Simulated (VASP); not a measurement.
A run of VASP 6.6.1 is set up as follows.

INCAR

```
SYSTEM = Se
PREC     = Accurate       ! precision mode
ENCUT    = 500            ! plane-wave cutoff, eV
EDIFF    = 1E-6           ! SCF threshold, eV
ISMEAR   = -1             ! smearing method
SIGMA    = 0.1            ! smearing width, eV
LREAL    = .FALSE.        ! projectors in reciprocal space
LASPH    = .TRUE.         ! aspherical terms in the spheres
NELM     = 120            ! most SCF steps
ALGO     = Normal         ! electronic algorithm
ISIF     = 2              ! what is computed and relaxed
LWAVE    = .FALSE.        ! write WAVECAR
LCHARG   = .FALSE.        ! write CHGCAR
GGA      = PE             ! functional
NBANDS   = 9              ! bands
GGA_COMPAT= .FALSE.
```

Contents of KPOINTS:

```
regular mesh
0
G
  16 16 15
  0 0 0
```

Contents of POSCAR:

```
Se
1.0
    2.7715710120     -0.0000000001      0.0000000000
   -1.3857855059      2.4002509048      0.0000000000
    0.0000000000      0.0000000000      2.5088412764
Se
1
Direct
    0.0000000000      0.0000000000      0.0000000000
```

Potentials or basis: VASP PAW PBE potentials, release 64 (Se).

Command:

```console
$ cat potpaw_PBE.64/Se/POTCAR > POTCAR
$ mpirun -np 1 vasp_std > vasp.out
```

Problem. What does it give for the band gap on the k mesh?

Solution. Zero (bands 3 and 4 overlap by 9.14 eV).

Problem. Predict the pressure.

Solution. 34.1 GPa.

Stress tensor (GPa, compression positive):
```
34.08  0.00  0.00
 0.00 34.08  0.00
 0.00  0.00 34.18
```

Caveat: the cell stands under pressure.

Cost: the PBE single point behind this took 13 s on one MPI rank of Intel Xeon 8481C. The host was shared, so the time is rough.
